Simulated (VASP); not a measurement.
# YAgPt (P1) in VASP: a series of runs, part 2 of 2

VASP 6.6.1.

## 3. Single point, PBEsol

This run uses another cell than the first one, of 18.26 Å³/atom.

INCAR

```
SYSTEM = YAgPt
  PREC = Accurate
  ENCUT = 520
  EDIFF = 1E-7
  ISMEAR = 0
  SIGMA = 0.1
  LREAL = .False.
  LASPH = .True.
  NELM = 100
  ALGO = Normal
  ISIF = 2
  LWAVE = .False.
  LCHARG = .False.
  GGA = PS
  NBANDS = 58
```

KPOINTS

```
regular mesh
0
Gamma
  2 2 4
  0 0 0
```

POSCAR

```
YAgPt
1.0
    3.5281040000      6.1108550000      0.0000000000
   -3.5281040000      6.1108550000      0.0000000000
    0.0000000000      0.0000000000      3.8113290000
Y Ag Pt
3 3 3
Direct
    0.5940540205      0.4083624989      0.4992741377
    0.4121861735     -0.0082209346      0.4844123926
   -0.0021000004      0.5954200841      0.4866145116
    0.3335741500      0.3381539470     -0.0070077918
    0.6565240819      0.6659977256     -0.0045860643
    0.0028429646      0.0048071924      0.4944417026
    0.2516363538      0.7420992200      0.0058116211
    0.7473106914      0.0065255558     -0.0036402000
    0.0074152086      0.2489911372     -0.0007419984
```

Potentials or basis: VASP PAW PBE potentials, release 64 (Y_sv, Ag, Pt).

Run with:

```console
> cat potpaw_PBE.64/Y_sv/POTCAR potpaw_PBE.64/Ag/POTCAR potpaw_PBE.64/Pt/POTCAR > POTCAR
> mpirun -np 1 vasp_std > vasp.out
```

OUTCAR:

```text
SYSTEM = YAgPt
   PREC = Accurate
   ENCUT = 520
   EDIFF = 1E-7
   ISMEAR = 0
   LREAL = .False.
   LASPH = .True.
   NELM = 100
   ISIF = 2
   GGA = PS

 ion  position               nearest neighbor table
   1  0.594  0.408  0.499-   5 2.81   5 2.83   4 2.84   6 2.87   4 2.87   7 3.04   7 3.07   8 3.12
                             8 3.13   9 3.18   9 3.18   2 3.65   3 3.69   3 3.73   2 3.75
   2  0.412  0.992  0.484-   5 2.79   5 2.84   6 2.84   4 2.90   4 2.95   8 3.05   8 3.11   9 3.11
                             7 3.12   9 3.18   7 3.21   1 3.65   3 3.65   1 3.75   3 3.77
   3  0.998  0.595  0.487-   4 2.85   4 2.89   5 2.89   6 2.91   5 2.93   9 3.04   7 3.08   9 3.10
                             8 3.15   7 3.17   8 3.19   2 3.65   1 3.69   1 3.73   2 3.77
   4  0.334  0.338  0.993-   7 2.61   9 2.67   8 2.68   1 2.84   3 2.85   1 2.87   3 2.89   2 2.90
                             2 2.95
   5  0.657  0.666  0.995-   7 2.63   9 2.74   8 2.78   2 2.79   1 2.81   1 2.83   2 2.84   3 2.89
                             3 2.93
   6  0.003  0.005  0.494-   9 2.57   9 2.59   7 2.59   8 2.61   8 2.62   7 2.66   2 2.84   1 2.87
                             3 2.91
   7  0.252  0.742  0.006-   6 2.59   4 2.61   5 2.63   6 2.66   1 3.04   1 3.07   3 3.08   8 3.08
[... 206 lines left out ...]
      6     -14.4938      2.00000
[... 721 lines left out ...]
     57      11.5048      0.00000
     58      12.0126      0.00000

------------------------ aborting loop because EDIFF is reached ----------------------------------------

  FORCE on cell =-STRESS in cart. coord.  units (eV):
  Direction    XX          YY          ZZ          XY          YZ          ZX
  --------------------------------------------------------------------------------------
  -------------------------------------------------------------------------------------
  Total       10.8988984     11.1100573     13.8209490      0.0731857     -0.1184778     -0.5192059
  in kB      106.2535369    108.3121283    134.7406555      0.7134882     -1.1550416     -5.0617471
  external PRESSURE =     116.4354402 kB  Pullay stress =       0.0000000 kB

 VOLUME and BASIS-vectors are now :
 -----------------------------------------------------------------------------
  energy-cutoff  :      520.00
  volume of cell :      164.34
      direct lattice vectors                 reciprocal lattice vectors
     3.528104000  6.110855000  0.000000000     0.141719178  0.081821611  0.000000000
    -3.528104000  6.110855000  0.000000000    -0.141719178  0.081821611  0.000000000
     0.000000000  0.000000000  3.811329000     0.000000000  0.000000000  0.262375670

 POSITION                                       TOTAL-FORCE (eV/Angst)
 -----------------------------------------------------------------------------------
      0.65514      6.12562      1.90290         0.379167     -0.234250     -0.042610
     -2.04486      8.57943      1.84625        -0.567249      0.270441      0.222826
      1.41999      9.73655      1.85465        -0.174628      0.076919      0.167296
     -0.01616      4.10483      3.78462         0.343398     -0.470114     -0.083335
     -0.03342      8.08174      3.79385         0.537860      0.790821     -0.169725
     -0.00693      0.04675      1.88448         0.146311     -0.370177      0.469490
     -1.73040      6.07257      0.02215        -0.213729      0.077343     -0.337435
      2.61357      4.60658      3.79746         0.107384     -0.662103     -0.052787
     -0.85230      1.56686      3.80850        -0.558514      0.521120     -0.173719
 -----------------------------------------------------------------------------------
    total drift:                                0.000116     -0.000178      0.000075

  FREE ENERGIE OF THE ION-ELECTRON SYSTEM (eV)
  ---------------------------------------------------
  free  energy   TOTEN  =       -55.9801417620 eV

  energy  without entropy=      -55.9089866208  energy(sigma->0) =      -55.94456419
```

stdout:

```text
POSCAR found type information on POSCAR Y AgPt
 POSCAR found :  3 types and       9 ions
 scaLAPACK will be used
 -----------------------------------------------------------------------------
|                                                                             |
|                                                                             |
|     You enforced a specific xc type in the INCAR file but a different       |
|     I HOPE YOU KNOW WHAT YOU ARE DOING!                                     |
|                                                                             |
 -----------------------------------------------------------------------------

 LDA part: xc-table for (Slater+PW92), standard interpolation
 POSCAR, INCAR and KPOINTS ok, starting setup
 FFT: planning ... GRIDC
 FFT: planning ... GRID_SOFT
 FFT: planning ... GRID
 WAVECAR not read
 entering main loop
```

Run time: 2.3 min. Hardware: 1 thread of AMD EPYC 7R43 (Zen 3), shared host; peak memory 0.3 GiB.

Results:

* Free energy: -55.9801 eV
* Pressure: 11.6 GPa
* Largest force: 0.971 eV/Å
* Band gap on the k mesh: zero (bands 48 and 49 overlap by 0.89 eV)

Forces on the atoms (eV/Å):
```
Y    0.379 -0.234 -0.043
Y   -0.567  0.270  0.223
Y   -0.175  0.077  0.167
Ag   0.343 -0.470 -0.083
Ag   0.538  0.791 -0.170
Ag   0.146 -0.370  0.469
Pt  -0.214  0.077 -0.337
Pt   0.107 -0.662 -0.053
Pt  -0.559  0.521 -0.174
```

Stress tensor (GPa, compression positive):
```
10.63  0.07 -0.51
 0.07 10.83 -0.12
-0.51 -0.12 13.47
```

Caveat: the k points lie up to 0.51 Å⁻¹ apart, too coarse for converged energies and pressures of a metal; the PAW data sets were made with another functional, which shifts forces and pressure a little; spin-orbit coupling is left out, which moves the levels of the heavy elements.

## 4. Single point, PBEsol

This run uses another cell than the first one, of 19.55 Å³/atom.

INCAR: that of step 3 with these lines changed.

```diff
@@ -8,3 +8,3 @@
   LASPH = .True.
-  NELM = 100
+  NELM = 60
   ALGO = Normal
```

KPOINTS is that of step 3.

POSCAR

```
YAgPt
1.0
    3.6092610000      6.2514240000      0.0000000000
   -3.6092610000      6.2514240000      0.0000000000
    0.0000000000      0.0000000000      3.8990010000
Y Ag Pt
3 3 3
Direct
    0.5945916099      0.4073391502      0.4998749680
    0.4071712111     -0.0041958250      0.4940509120
   -0.0009013847      0.5938306117      0.4959516553
    0.3325981867      0.3362654194     -0.0000695050
    0.6639783579      0.6654368282     -0.0008130288
    0.0009994108      0.0017516424      0.4973625295
    0.2501533055      0.7472340098      0.0023372654
    0.7487187095      0.0031378275      0.0000058989
    0.0016569948      0.2495224165      0.0002903308
```

Potentials or basis: VASP PAW PBE potentials, release 64 (Y_sv, Ag, Pt).

Run with:

```console
> cat potpaw_PBE.64/Y_sv/POTCAR potpaw_PBE.64/Ag/POTCAR potpaw_PBE.64/Pt/POTCAR > POTCAR
> mpirun -np 1 vasp_std > vasp.out
```

OUTCAR:

```text
SYSTEM = YAgPt
   PREC = Accurate
   ENCUT = 520
   EDIFF = 1E-7
   ISMEAR = 0
   LREAL = .False.
   LASPH = .True.
   NELM = 60
   ISIF = 2
   GGA = PS

 ion  position               nearest neighbor table
   1  0.595  0.407  0.500-   5 2.91   5 2.91   6 2.93   4 2.93   4 2.93   7 3.14   7 3.15   8 3.21
                             8 3.21   9 3.22   9 3.22   2 3.76   3 3.78   3 3.81   2 3.83
   2  0.407  0.996  0.494-   5 2.90   6 2.91   5 2.93   4 2.95   4 2.98   8 3.15   8 3.18   7 3.20
                             9 3.20   9 3.23   7 3.24   1 3.76   3 3.78   3 3.82   1 3.83
   3  0.999  0.594  0.496-   4 2.92   5 2.94   4 2.94   6 2.95   5 2.95   9 3.14   9 3.16   7 3.20
                             8 3.22   7 3.23   8 3.24   1 3.78   2 3.78   1 3.81   2 3.82
   4  0.333  0.336  1.000-   7 2.72   8 2.75   9 2.76   3 2.92   1 2.93   1 2.93   3 2.94   2 2.95
                             2 2.98
   5  0.664  0.665  0.999-   7 2.74   9 2.76   8 2.79   2 2.90   1 2.91   1 2.91   2 2.93   3 2.94
                             3 2.95
   6  0.001  0.002  0.497-   9 2.64   7 2.65   9 2.66   8 2.66   8 2.67   7 2.68   2 2.91   1 2.93
                             3 2.95
   7  0.250  0.747  0.002-   6 2.65   6 2.68   4 2.72   5 2.74   8 3.13   9 3.14   1 3.14   1 3.15
                             2 3.20   3 3.20   3 3.23   2 3.24
   8  0.749  0.003  0.000-   6 2.66   6 2.67   4 2.75   5 2.79   9 3.12   7 3.13   2 3.15   2 3.18
                             1 3.21   1 3.21   3 3.22   3 3.24
   9  0.002  0.250  0.000-   6 2.64   6 2.66   4 2.76   5 2.76   8 3.12   7 3.14   3 3.14   3 3.16
                             2 3.20   1 3.22   1 3.22   2 3.23

  LATTYP: Found a hexagonal cell.
 ALAT       =     7.2185224938
 C/A-ratio  =     0.5401383737

  Lattice vectors:

 A1 = (   3.6092610000,  -6.2514240000,   0.0000000000)
 A2 = (   3.6092610000,   6.2514240000,   0.0000000000)
 A3 = (   0.0000000000,   0.0000000000,   3.8990010000)

Analysis of symmetry for initial positions (statically):
=====================================================================
 Subroutine PRICEL returns:
 Original cell was already a primitive cell.
[... 151 lines left out ...]
   IVDW    =     0    specifies the selected vdW correction
   LEPSILON=     F    determine dielectric tensor
   LRPA    =     F    only Hartree local field effects (RPA)
 non-spin polarized calculation
 Gauss-broadening in eV      SIGMA  =   0.10
  energy-cutoff  :      520.00
  volume of cell :      175.95
 maximum number of plane-waves:      4778
 NGX is ok and might be reduce to    54
   NGX = 27   NGY = 27   NGZ = 15

 number of electron      96.0000006 magnetization

 Free energy of the ion-electron system (eV)
  ---------------------------------------------------
  ext. energy  EPLUGINS =         0.00000000
  ---------------------------------------------------
  free energy    TOTEN  =       -56.49334416 eV

  energy without entropy =      -56.42347934  energy(sigma->0) =      -56.45841175

 E-fermi :   7.1954     XC(G=0): -11.8212

 val. band max:        7.1921646841   @ k =   0.0000   0.0000   0.5000
 cond. band min:       7.1981755370   @ k =   0.0000   0.0000   0.2500
 fundamental gap:      0.0060108529
 Fermi energy:         7.1954312138

 k-point     1 :       0.0000    0.0000    0.0000
  band No.  band energies     occupation
      1     -35.3624      2.00000
      2     -35.3483      2.00000
      3     -35.3262      2.00000
      4     -15.5671      2.00000
      5     -15.4449      2.00000
      6     -15.4424      2.00000
[... 721 lines left out ...]
     57      10.4514      0.00000
     58      10.9362      0.00000

------------------------ aborting loop because EDIFF is reached ----------------------------------------

  FORCE on cell =-STRESS in cart. coord.  units (eV):
  Direction    XX          YY          ZZ          XY          YZ          ZX
  --------------------------------------------------------------------------------------
  -------------------------------------------------------------------------------------
  Total        0.2673105      0.0723687      3.6249270      0.0284488     -0.0194938     -0.1297522
  in kB        2.4341427      0.6589930     33.0087641      0.2590564     -0.1775118     -1.1815299
  external PRESSURE =      12.0339666 kB  Pullay stress =       0.0000000 kB

 VOLUME and BASIS-vectors are now :
 -----------------------------------------------------------------------------
  energy-cutoff  :      520.00
  volume of cell :      175.95
      direct lattice vectors                 reciprocal lattice vectors
     3.609261000  6.251424000  0.000000000     0.138532514  0.079981777  0.000000000
    -3.609261000  6.251424000  0.000000000    -0.138532514  0.079981777  0.000000000
     0.000000000  0.000000000  3.899001000     0.000000000  0.000000000  0.256475954

 POSITION                                       TOTAL-FORCE (eV/Angst)
 -----------------------------------------------------------------------------------
      0.67584      6.26349      1.94901         0.255371     -0.130936      0.007318
     -2.12453      8.77059      1.92630        -0.237102      0.034110      0.081649
      1.46272      9.95808      1.93372        -0.143446      0.167145      0.058577
     -0.01324      4.18135      3.89873         0.167574     -0.172883     -0.072686
     -0.00526      8.31074      3.89583         0.066149      0.240653     -0.061948
     -0.00272      0.01720      1.93922         0.052227     -0.158647      0.225570
     -1.79409      6.23509      0.00911         0.239999      0.059283     -0.116404
      2.69100      4.70017      0.00002        -0.122121     -0.454744     -0.053331
     -0.89461      1.57023      0.00113        -0.278651      0.416019     -0.068745
 -----------------------------------------------------------------------------------
    total drift:                                0.000139     -0.000041      0.000146

  FREE ENERGIE OF THE ION-ELECTRON SYSTEM (eV)
  ---------------------------------------------------
  free  energy   TOTEN  =       -56.4933441596 eV

  energy  without entropy=      -56.4234793368  energy(sigma->0) =      -56.45841175
```

OSZICAR:

```text
N       E                     dE             d eps       ncg     rms          rms(c)
DAV:   1     0.657043069218E+03    0.65704E+03   -0.48285E+04  1392   0.164E+03
DAV:   2    -0.178538084165E+02   -0.67490E+03   -0.64390E+03  1504   0.400E+02
DAV:   3    -0.574897276705E+02   -0.39636E+02   -0.38649E+02  1978   0.769E+01
DAV:   4    -0.603859179123E+02   -0.28962E+01   -0.28835E+01  2070   0.158E+01
DAV:   5    -0.604556452975E+02   -0.69727E-01   -0.69715E-01  1800   0.250E+00    0.624E+01
DAV:   6    -0.571482182320E+02    0.33074E+01   -0.13398E+01  1508   0.232E+01    0.331E+01
DAV:   7    -0.567300381973E+02    0.41818E+00   -0.39514E+00  1708   0.110E+01    0.154E+01
DAV:   8    -0.565807350225E+02    0.14930E+00   -0.19932E+00  1622   0.755E+00    0.344E+00
DAV:   9    -0.565027820650E+02    0.77953E-01   -0.33246E-01  1534   0.397E+00    0.123E+00
DAV:  10    -0.564939918829E+02    0.87902E-02   -0.84168E-02  1556   0.117E+00    0.429E-01
DAV:  11    -0.564933732046E+02    0.61868E-03   -0.72969E-03  1886   0.500E-01    0.244E-01
DAV:  12    -0.564933426124E+02    0.30592E-04   -0.59721E-04  1624   0.131E-01    0.152E-01
DAV:  13    -0.564933462193E+02   -0.36069E-05   -0.11492E-04  1704   0.741E-02    0.515E-02
DAV:  14    -0.564933452507E+02    0.96859E-06   -0.29723E-05  1800   0.372E-02    0.244E-02
DAV:  15    -0.564933445051E+02    0.74567E-06   -0.29462E-06  1768   0.859E-03    0.130E-02
DAV:  16    -0.564933440969E+02    0.40820E-06   -0.53012E-07  1472   0.457E-03    0.214E-03
DAV:  17    -0.564933441970E+02   -0.10018E-06   -0.12120E-07   848   0.198E-03    0.963E-04
DAV:  18    -0.564933441596E+02    0.37446E-07   -0.19415E-08   816   0.642E-04
   1 F= -.56493344E+02 E0= -.56458412E+02  d E =-.698648E-01
```

stdout:

```text
POSCAR found type information on POSCAR Y AgPt
 POSCAR found :  3 types and       9 ions
 scaLAPACK will be used
 -----------------------------------------------------------------------------
|                                                                             |
|                                                                             |
|     You enforced a specific xc type in the INCAR file but a different       |
|     I HOPE YOU KNOW WHAT YOU ARE DOING!                                     |
|                                                                             |
 -----------------------------------------------------------------------------

 LDA part: xc-table for (Slater+PW92), standard interpolation
 POSCAR, INCAR and KPOINTS ok, starting setup
 FFT: planning ... GRIDC
 FFT: planning ... GRID_SOFT
 FFT: planning ... GRID
 WAVECAR not read
 entering main loop
```

Wall time 2.4 min (1 thread of AMD EPYC 7R43 (Zen 3), shared host); peak memory 0.31 GiB.

What came out:

| Quantity | Value |
| --- | --- |
| Free energy | -56.4933 eV |
| Pressure | 1.2 GPa |
| Largest force | 0.505 eV/Å |
| Band gap on the k mesh | zero (bands 48 and 49 overlap by 0.71 eV) |

Forces in eV/Å, atoms in the order of the input:
```
Y    0.255 -0.131  0.007
Y   -0.237  0.034  0.082
Y   -0.143  0.167  0.059
Ag   0.168 -0.173 -0.073
Ag   0.066  0.241 -0.062
Ag   0.052 -0.159  0.226
Pt   0.240  0.059 -0.116
Pt  -0.122 -0.455 -0.053
Pt  -0.279  0.416 -0.069
```

Caveat: the k points lie up to 0.50 Å⁻¹ apart, too coarse for converged energies and pressures of a metal; the PAW data sets were made with another functional, which shifts forces and pressure a little; spin-orbit coupling is left out, which moves the levels of the heavy elements.

## 5. Summary

| cell | gap on the mesh (eV) | pressure (GPa) | largest force (eV/Å) |
| --- | --- | --- | --- |
| a = 6.678, b = 6.678, c = 3.607 Å, angles 90.0, 90.0, 60.0°, 9 atoms, atomic positions A | none | 53.1 | 1.51 |
| a = 7.056, b = 7.056, c = 3.811 Å, angles 90.0, 90.0, 60.0°, 9 atoms, atomic positions B | none | 11.6 | 0.97 |
| a = 7.219, b = 7.219, c = 3.899 Å, angles 90.0, 90.0, 60.0°, 9 atoms, atomic positions C | none | 1.2 | 0.51 |

Alike in all rows: task single point; level PBEsol; potentials or basis VASP PAW PBE potentials, release 64 (Y_sv, Ag, Pt); no spin polarisation; k mesh 2 × 2 × 4; cutoff (eV) 520; smearing gaussian 0.1 eV.

Caveats: all runs use coarse meshes; the PAW data sets were made with another functional, which shifts forces and pressure a little; spin-orbit coupling is left out, which moves the levels of the heavy elements.

Absolute energies hang on the potentials; compare differences alone.
